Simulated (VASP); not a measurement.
Set up this calculation in VASP 6.6.1, as the native input.

```
Task                   : single point
Functional             : revPBE
Dispersion             : D3(BJ)
Potentials or basis    : VASP PAW PBE potentials, release 64 (Zr_sv, O, F, H)
Cutoff                 : 520 eV
k mesh                 : 1 × 1 × 1
Occupations            : gaussian, width 0.03 eV
Spin                   : no spin polarisation
Dipole correction      : no
Further INCAR settings : LREAL = Auto; ALGO = Normal; EDIFF = 1e-06; NBANDS = 254; NELMDL = -8
```

The structure of Zr18HO36F lies in POSCAR:

```
Zr18HO36F
1.0
   10.7975210000      0.0000000000      0.0000000000
    5.3987600000      9.3509270000      0.0000000000
    0.0000000000      0.0000000000     19.9080690000
Zr O F H
18 36 1 1
Direct
    0.8888890000      0.2222220000      0.1624810000
    0.2222220000      0.2222220000      0.1624810000
    0.5555560000      0.2222220000      0.1624810000
    0.8888890000      0.5555560000      0.1624810000
    0.2222220000      0.5555560000      0.1624810000
    0.5555560000      0.5555560000      0.1624810000
    0.8888890000      0.8888890000      0.1624810000
    0.2222220000      0.8888890000      0.1624810000
    0.5555560000      0.8888890000      0.1624810000
    0.0023907900     -0.0048279600      0.3058175100
    0.3339998100     -0.0003042500      0.3058680700
    0.6667616200      0.0000565400      0.3055755400
    0.0024596100      0.3355336700      0.3058458700
    0.3276946400      0.3314797100      0.3051028000
    0.6896670000      0.3219653800      0.3100359700
   -0.0008219000      0.6670444600      0.3041990600
    0.3278310300      0.6741952400      0.3051086600
    0.6670449100      0.6667225200      0.3056118700
    0.1075480500      0.4439934500      0.3445958100
    0.3747627500      0.4793605700      0.3639592700
    0.7892679600      0.4480544100      0.3425501500
    0.1075624800      0.7817499100      0.3446060800
    0.4437666700      0.7800622100      0.3446692000
    0.7750408600      0.7790554100      0.3455313900
    0.1148971100      0.1093051700      0.3445818600
    0.4438434700      0.1094143000      0.3447019800
    0.7891734500      0.0959999400      0.3425197200
    0.0000000000      0.0000000000      0.1993840000
    0.3333330000      0.0000000000      0.1993840000
    0.6666670000      0.0000000000      0.1993840000
    0.0000000000      0.3333330000      0.1993840000
    0.3333330000      0.3333330000      0.1993840000
    0.6666670000      0.3333330000      0.1993840000
    0.0000000000      0.6666670000      0.1993840000
    0.3333330000      0.6666670000      0.1993840000
    0.6666670000      0.6666670000      0.1993840000
    0.8925576100      0.2203682300      0.2692750100
    0.2233497000      0.2222918000      0.2676358200
    0.5510489900      0.2351634800      0.2739512700
    0.8894517600      0.5594025800      0.2665037100
    0.2221155900      0.5556160600      0.2665248000
    0.5510293000      0.5469979300      0.2739566600
    0.8894027800      0.8844495900      0.2665322300
    0.2232662600      0.8877557500      0.2676551500
    0.5565733200      0.8884333100      0.2673113900
    0.7777780000      0.7777780000      0.1255770000
    0.1111110000      0.7777780000      0.1255770000
    0.4444440000      0.7777780000      0.1255770000
    0.7777780000      0.1111110000      0.1255770000
    0.1111110000      0.1111110000      0.1255770000
    0.4444440000      0.1111110000      0.1255770000
    0.7777780000      0.4444440000      0.1255770000
    0.1111110000      0.4444440000      0.1255770000
    0.4444440000      0.4444440000      0.1255770000
    0.6269641000      0.3531437500      0.4064525300
    0.4536166000      0.4398935400      0.3970818500
```

The input as run:

INCAR

```
ALGO = Normal ; EDIFF = 1E-6
ENCUT = 520 ; GGA = RE
GGA_COMPAT = False ; ISIF = 2
ISMEAR = 0 ; IVDW = 12
LASPH = True ; LCHARG = False
LREAL = Auto ; LWAVE = False
NBANDS = 254 ; NELM = 120
NELMDL = -8 ; PREC = Accurate
SIGMA = 0.03
```

KPOINTS

```
k-points
0
Gamma
  1 1 1
```

Potentials or basis: VASP PAW PBE potentials, release 64 (Zr_sv, O, F, H).

The run is started by

```sh
$ cat potpaw_PBE.64/Zr_sv/POTCAR potpaw_PBE.64/O/POTCAR potpaw_PBE.64/F/POTCAR potpaw_PBE.64/H/POTCAR > POTCAR
$ mpirun -np 1 vasp_gam > vasp.out
```

It gave:

```yaml
Largest_force: 1.103 eV/Å
Band_gap_on_the_k_mesh: 3.88 eV
Dispersion_energy_per_atom: -0.324 eV
```

Caveat: the k points lie up to 0.67 Å⁻¹ apart; there is no dipole correction, which matters where the two faces differ; the PAW data sets were made with another functional, which shifts forces and pressure a little.

Wall time 33 min on 1 thread of Intel(R) Xeon(R) Platinum 8259CL CPU @ 2.50GHz (Skylake/Cascade Lake) (shared host), peak memory 1.7 GiB.
